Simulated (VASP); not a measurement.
# WSe2 in VASP: notebook

WSe2 is run at these levels: r2SCAN; tasks: single point.

All numbers are computed with VASP 6.6.1; they aren't measurements. Logs are shortened: lines on timing, memory, paths and dates and some standing lists are left out, and cuts for length are marked.

**1. The cell of the first run**

The cell holds a slab with vacuum, 3 atoms: a = 3.318 Å, b = 3.318 Å, c = 16.658 Å, α = 90.00°, β = 90.00°, γ = 120.00°.

**2. Single point, r2SCAN (atoms displaced along a vibrational mode)**

POSCAR reads:

```
WSe2
1.0
    3.3179375931      0.0000000000      0.0000000000
   -1.6589687966      2.8734182438      0.0000000000
    0.0000000000      0.0000000000     16.6581424200
W Se
1 2
Direct
   -0.0089697437     -0.0179394873      0.0000000000
    0.3437738601      0.6875477201      0.0997865200
    0.3437738601      0.6875477201      0.9002134800
```

INCAR.step1 reads:

```
ALGO = Normal
EDIFF = 1E-4
ENCUT = 520
GGA = PE
ISMEAR = 0
LASPH = T
LCHARG = F
LREAL = F
LWAVE = T
NBANDS = 20
NELM = 60
PREC = Accurate
SIGMA = 0.05
```

INCAR.step2 reads:

```
ALGO = Normal
EDIFF = 1E-7
ENCUT = 520
ISIF = 2
ISMEAR = 0
ISTART = 1
LASPH = T
LCHARG = T
LELF = T
LMIXTAU = T
LREAL = F
LVHAR = T
LWAVE = F
METAGGA = R2SCAN
NBANDS = 20
NELM = 60
PREC = Accurate
SIGMA = 0.05
```

KPOINTS reads:

```
k-points
0
Gamma
  12 12 2
```

Potentials or basis: VASP PAW PBE potentials, release 64 (W_sv, Se).

Run with:

```sh
> cat potpaw_PBE.64/W_sv/POTCAR potpaw_PBE.64/Se/POTCAR > POTCAR
> cp INCAR.step1 INCAR
> mpirun -np 1 vasp_std > vasp.out
> cp INCAR.step2 INCAR
> mpirun -np 1 vasp_std > vasp.out
```

OUTCAR:

```text
EDIFF = 1E-7
   ENCUT = 520
   ISIF = 2
   ISMEAR = 0
   ISTART = 1
   LASPH = T
   LREAL = F
   METAGGA = R2SCAN
   NELM = 60
   PREC = Accurate

 ion  position               nearest neighbor table
   1  0.991  0.982  0.000-   2 2.50   3 2.50   2 2.50   3 2.50   2 2.62   3 2.62
   2  0.344  0.688  0.100-   1 2.50   1 2.50   1 2.62
   3  0.344  0.688  0.900-   1 2.50   1 2.50   1 2.62

  LATTYP: Found a hexagonal cell.
 ALAT       =     3.3179375931
 C/A-ratio  =     5.0206316281

  Lattice vectors:

 A1 = (   3.3179375931,   0.0000000000,   0.0000000000)
 A2 = (  -1.6589687966,   2.8734182438,   0.0000000000)
 A3 = (   0.0000000000,   0.0000000000,  16.6581424200)

Analysis of symmetry for initial positions (statically):
=====================================================================
 Subroutine PRICEL returns:
 Original cell was already a primitive cell.

 Routine SETGRP: Setting up the symmetry group for a
 hexagonal supercell.

 Subroutine GETGRP returns: Found  4 space group operations
 (whereof  4 operations were pure point group operations)
 out of a pool of 24 trial point group operations.

The static configuration has the point symmetry C_2v.

Analysis of symmetry for dynamics (positions and initial velocities):
=====================================================================
 Subroutine PRICEL returns:
 Original cell was already a primitive cell.

 Routine SETGRP: Setting up the symmetry group for a
 hexagonal supercell.

 Subroutine GETGRP returns: Found  4 space group operations
 (whereof  4 operations were pure point group operations)
 out of a pool of 24 trial point group operations.

The dynamic configuration has the point symmetry C_2v.

 Subroutine INISYM returns: Found  4 space group operations
 (whereof  4 operations are pure point group operations),
 and found     1 'primitive' translations

----------------------------------------------------------------------------------------

                                     Primitive cell

  volume of cell :     158.8158

[... 82 lines left out ...]
   ISTART =      1    job   : 0-new  1-cont  2-samecut
   ICHARG =      0    charge: 1-file 2-atom 10-const
   ISPIN  =      1    spin polarized calculation?
   LNONCOLLINEAR =      F non collinear calculations
   LSORBIT =      F    spin-orbit coupling
   LASPH  =      T    aspherical Exc in radial PAW
   ENCUT  =  520.0 eV  38.22 Ry    6.18 a.u.   6.17  6.17 30.97*2*pi/ulx,y,z
   NELM   =     60;   NELMIN=  2; NELMDL=  0     # of ELM steps
   EDIFF  = 0.1E-06   stopping-criterion for ELM
   LREAL  =      F    real-space projection
   EDIFFG = 0.1E-05   stopping-criterion for IOM
   NSW    =      0    number of steps for IOM
   IBRION =     -1    ionic relax: 0-MD 1-quasi-New 2-CG
   NFREE  =      0    steps in history (QN), initial steepest desc. (CG)
   ISIF   =      2    stress and relaxation
   ISYM   =      2    0-nonsym 1-usesym 2-fastsym
   POTIM  = 0.5000    time-step for ionic-motion
   TEBEG  =    0.0;   TEEND  =   0.0 temperature during run
   PSTRESS=    0.0 pullay stress
   NELECT =      26.0000    total number of electrons
   NUPDOWN=      -1.0000    fix difference up-down
   EMIN   =  10.00;   EMAX   =-10.00  energy-range for DOS
   EFERMI =   0.00;   METHOD = LEGACY
   ISMEAR =     0;   SIGMA  =   0.05  broadening in eV -4-tet -1-fermi 0-gaus
   EFERMI_NEDOS =   21; number of points for ismear=-14 and -15
   IALGO  =     38    algorithm
   IMIX   =      4    mixing-type and parameters
     AMIX     =   0.40;   BMIX     =  1.00
     AMIX_MAG =   1.60;   BMIX_MAG =  1.00
  volume/ion in A,a.u.               =      52.94       357.25
  Fermi-wavevector in a.u.,A,eV,Ry     =   0.895574  1.692389 10.912587  0.802053
  Thomas-Fermi vector in A             =   2.017923
   LORBIT       =      0    0 simple, 1 ext, 2 COOP (PROOUT), +10 PAW based schemes
   METAGGA = R2SCAN    functional components
   LHFCALC =     F    Hartree Fock is set to
   AEXX    =    0.0000 exact exchange contribution
   IVDW    =     0    specifies the selected vdW correction
   LEPSILON=     F    determine dielectric tensor
   LRPA    =     F    only Hartree local field effects (RPA)
 non-spin polarized calculation
 Gauss-broadening in eV      SIGMA  =   0.05
  energy-cutoff  :      520.00
  volume of cell :      158.82
 maximum number of plane-waves:      4302
 NGX is ok and might be reduce to    28

 number of electron      25.9999998 magnetization

 Free energy of the ion-electron system (eV)
  ---------------------------------------------------
  ext. energy  EPLUGINS =         0.00000000
  ---------------------------------------------------
  free energy    TOTEN  =       -81.63549575 eV

  energy without entropy =      -81.63549575  energy(sigma->0) =      -81.63549575

 E-fermi :  -0.5833     XC(G=0):  -4.8217

 val. band max:       -1.0594182032   @ k =   0.3333   0.3333   0.0000
 cond. band min:       0.5603376773   @ k =   0.3333   0.3333   0.5000
 fundamental gap:      1.6197558805
 Fermi energy:        -0.5832629978

 k-point     1 :       0.0000    0.0000    0.0000
  band No.  band energies     occupation
      1     -77.0900      2.00000
      2     -40.6734      2.00000
      3     -40.5794      2.00000
      4     -40.5538      2.00000
      5     -16.4658      2.00000
      6     -15.1044      2.00000
[... 541 lines left out ...]
     19       6.3164      0.00000
     20       6.7079      0.00000

 [... further k-points ...]

------------------------ aborting loop because EDIFF is reached ----------------------------------------

  FORCE on cell =-STRESS in cart. coord.  units (eV):
  Direction    XX          YY          ZZ          XY          YZ          ZX
  --------------------------------------------------------------------------------------
  -------------------------------------------------------------------------------------
  Total        0.8863080     -0.6484501      0.4195783      0.0000000      0.0000000      0.0000000
  in kB        8.9413198     -6.5417434      4.2328215      0.0000000      0.0000000      0.0000000
  external PRESSURE =       2.2107993 kB  Pullay stress =       0.0000000 kB

 VOLUME and BASIS-vectors are now :
 -----------------------------------------------------------------------------
  energy-cutoff  :      520.00
  volume of cell :      158.82
      direct lattice vectors                 reciprocal lattice vectors
     3.317937593  0.000000000  0.000000000     0.301392046  0.174008779  0.000000000
    -1.658968797  2.873418244  0.000000000     0.000000000  0.348017558  0.000000000
     0.000000000  0.000000000 16.658142420     0.000000000  0.000000000  0.060030703

 POSITION                                       TOTAL-FORCE (eV/Angst)
 -----------------------------------------------------------------------------------
      1.65897      2.82187      0.00000        -0.000000      2.037679      0.000000
      0.00000      1.97561      1.66226         0.000000     -1.018839      0.129248
      0.00000      1.97561     14.99588         0.000000     -1.018839     -0.129248
 -----------------------------------------------------------------------------------
    total drift:                               -0.000001      0.000026      0.000000

  FREE ENERGIE OF THE ION-ELECTRON SYSTEM (eV)
  ---------------------------------------------------
  free  energy   TOTEN  =       -81.6354957502 eV

  energy  without entropy=      -81.6354957502  energy(sigma->0) =      -81.63549575
```

Wall time 52 min (1 thread of AMD EPYC 7R13, shared host); peak memory 0.5 GiB.

What came out:

| Item | Value |
| --- | --- |
| Free energy | -81.6355 eV |
| Largest force | 2.038 eV/Å |
| Band gap on the k mesh | 1.62 eV |

Forces in eV/Å, atoms in the order of the input:
```
W    0.000  2.038  0.000
Se   0.000 -1.019  0.129
Se   0.000 -1.019 -0.129
```

Levels at points of the mesh, in eV from the valence-band top:
```csv
k point,band 10,band 11,band 12,band 13,band 14,band 15,band 16,band 17
"(0.00, 0.00, 0.00)",-2.27,-1.87,-0.88,-0.29,2.48,2.96,3.34,3.61
"(0.50, 0.00, 0.00)",-3.12,-2.33,-1.49,-0.73,2.42,2.87,3.83,4.82
"(0.00, 0.50, 0.00)",-3.42,-2.04,-1.18,-0.85,2.52,2.87,3.68,4.69
"(0.00, 0.00, 0.50)",-2.27,-1.87,-0.88,-0.29,2.48,2.96,3.34,3.61
"(0.50, 0.00, 0.50)",-3.12,-2.33,-1.49,-0.73,2.42,2.87,3.83,4.82
"(0.00, 0.50, 0.50)",-3.42,-2.04,-1.18,-0.85,2.52,2.87,3.68,4.69
```

Caveat: the cell differs from its parent crystal (atoms displaced along a vibrational mode); there is no dipole correction, which matters where the two faces differ; the PAW data sets were made with another functional, which shifts forces and pressure a little; spin-orbit coupling is left out, which moves the levels of the heavy elements.

**3. Single point, r2SCAN (atoms displaced along a vibrational mode)**

POSCAR reads:

```
WSe2
1.0
    3.3179375931      0.0000000000      0.0000000000
   -1.6589687966      2.8734182438      0.0000000000
    0.0000000000      0.0000000000     16.6581424200
W Se
1 2
Direct
    0.0044848718      0.0089697437      0.0000000000
    0.3281130700      0.6562261399      0.0997865200
    0.3281130700      0.6562261399      0.9002134800
```

INCAR.step1 reads:

```
SYSTEM = WSe2
PREC = Accurate
ENCUT = 520
ISMEAR = 0
SIGMA = 0.05
LREAL = .False.
LASPH = .True.
NELM = 80
NBANDS = 20
GGA = PE
ALGO = Normal
EDIFF = 1E-4
LWAVE = .True.
LCHARG = .False.
```

INCAR.step2 reads:

```
SYSTEM = WSe2
PREC = Accurate
ENCUT = 520
EDIFF = 1E-7
ISMEAR = 0
SIGMA = 0.05
LREAL = .False.
LASPH = .True.
NELM = 80
ALGO = Normal
ISIF = 2
LWAVE = .False.
LCHARG = .False.
METAGGA = R2SCAN
LMIXTAU = .True.
NBANDS = 20
ISTART = 1
```

KPOINTS reads:

```
regular mesh
0
Gamma
  12 12 2
  0 0 0
```

Potentials or basis: VASP PAW PBE potentials, release 64 (W_sv, Se).

Run with:

```sh
> cat potpaw_PBE.64/W_sv/POTCAR potpaw_PBE.64/Se/POTCAR > POTCAR
> cp INCAR.step1 INCAR
> mpirun -np 1 vasp_std > vasp.out
> cp INCAR.step2 INCAR
> mpirun -np 1 vasp_std > vasp.out
```

Run time: 63 min. Hardware: 1 thread of AMD EPYC 7R13, shared host; peak memory 0.49 GiB.

It converged, with:

```yaml
Free_energy: -81.7210 eV
Largest_force: 1.070 eV/Å
Band_gap_on_the_k_mesh: 1.63 eV
```

Forces on the atoms (eV/Å):
```
W    0.000 -1.070  0.000
Se   0.000  0.535  0.032
Se   0.000  0.535 -0.032
```

Levels at points of the mesh, in eV from the valence-band top:
```
           k point  band 11  band 12  band 13  band 14  band 15  band 16
(0.00, 0.00, 0.00)    -1.61    -1.15    -0.26     2.79     3.10     3.35
(0.50, 0.00, 0.00)    -2.17    -1.25    -0.84     2.50     2.89     3.88
(0.00, 0.50, 0.00)    -2.34    -1.13    -1.08     2.45     2.88     4.23
(0.00, 0.00, 0.50)    -1.61    -1.15    -0.26     2.79     3.10     3.35
(0.50, 0.00, 0.50)    -2.17    -1.25    -0.84     2.50     2.89     3.88
(0.00, 0.50, 0.50)    -2.34    -1.13    -1.08     2.45     2.88     4.23
```

Caveat: the cell differs from its parent crystal (atoms displaced along a vibrational mode); there is no dipole correction, which matters where the two faces differ; the PAW data sets were made with another functional, which shifts forces and pressure a little; spin-orbit coupling is left out, which moves the levels of the heavy elements.

**4. Single point, r2SCAN (atoms displaced along a vibrational mode)**

POSCAR reads:

```
WSe2
1.0
    3.3179375931      0.0000000000      0.0000000000
   -1.6589687966      2.8734182438      0.0000000000
    0.0000000000      0.0000000000     16.6581424200
W Se
1 2
Direct
    0.0089697437      0.0179394873      0.0000000000
    0.3228928066      0.6457856132      0.0997865200
    0.3228928066      0.6457856132      0.9002134800
```

INCAR.step1 reads:

```
PREC     = Accurate       # precision mode
ENCUT    = 520            # plane-wave cutoff, eV
ISMEAR   = 0              # smearing method
SIGMA    = 0.05           # smearing width, eV
LREAL    = False          # projectors in reciprocal space
LASPH    = True           # aspherical terms in the spheres
NELM     = 100            # most SCF steps
NBANDS   = 20             # bands
GGA      = PE             # functional
ALGO     = Normal         # electronic algorithm
EDIFF    = 1E-4           # SCF threshold, eV
LWAVE    = True           # write WAVECAR
LCHARG   = False          # write CHGCAR
```

INCAR.step2 reads:

```
PREC     = Accurate       # precision mode
ENCUT    = 520            # plane-wave cutoff, eV
EDIFF    = 1E-6           # SCF threshold, eV
ISMEAR   = 0              # smearing method
SIGMA    = 0.05           # smearing width, eV
LREAL    = False          # projectors in reciprocal space
LASPH    = True           # aspherical terms in the spheres
NELM     = 100            # most SCF steps
ALGO     = Normal         # electronic algorithm
ISIF     = 2              # what is computed and relaxed
LWAVE    = False          # write WAVECAR
LCHARG   = False          # write CHGCAR
METAGGA  = R2SCAN         # meta-GGA
LMIXTAU  = True         
NBANDS   = 20             # bands
ISTART   = 1
```

KPOINTS reads:

```
regular mesh
0
Gamma
  12 12 2
```

Run with:

```sh
> cat potpaw_PBE.64/W_sv/POTCAR potpaw_PBE.64/Se/POTCAR > POTCAR
> cp INCAR.step1 INCAR
> mpirun -np 1 vasp_std > vasp.out
> cp INCAR.step2 INCAR
> mpirun -np 1 vasp_std > vasp.out
```

Run time: 9.5 min. Hardware: 1 thread of Intel Xeon 6975P-C (Granite Rapids), shared host; peak memory 0.51 GiB.

It converged, with:

```yaml
Free_energy: -81.6311 eV
Largest_force: 2.157 eV/Å
Band_gap_on_the_k_mesh: 1.62 eV
```

Forces on the atoms (eV/Å):
```
W    0.000 -2.157  0.000
Se   0.000  1.078  0.142
Se   0.000  1.078 -0.142
```

Levels at points of the mesh, in eV from the valence-band top:
| k point | band 11 | band 12 | band 13 | band 14 | band 15 | band 16 |
| --- | --- | --- | --- | --- | --- | --- |
| (0.00, 0.00, 0.00) | -1.77 | -0.92 | -0.29 | 2.48 | 2.89 | 3.46 |
| (0.50, 0.00, 0.00) | -2.12 | -1.44 | -0.64 | 2.48 | 2.88 | 3.61 |
| (0.00, 0.50, 0.00) | -2.46 | -1.25 | -1.06 | 2.40 | 2.86 | 4.39 |
| (0.00, 0.00, 0.50) | -1.77 | -0.92 | -0.29 | 2.48 | 2.89 | 3.46 |
| (0.50, 0.00, 0.50) | -2.12 | -1.43 | -0.64 | 2.48 | 2.88 | 3.61 |
| (0.00, 0.50, 0.50) | -2.46 | -1.25 | -1.06 | 2.40 | 2.86 | 4.39 |

Caveat: the cell differs from its parent crystal (atoms displaced along a vibrational mode); there is no dipole correction, which matters where the two faces differ; the PAW data sets were made with another functional, which shifts forces and pressure a little; spin-orbit coupling is left out, which moves the levels of the heavy elements.

(Continued in part 2 of 2.)
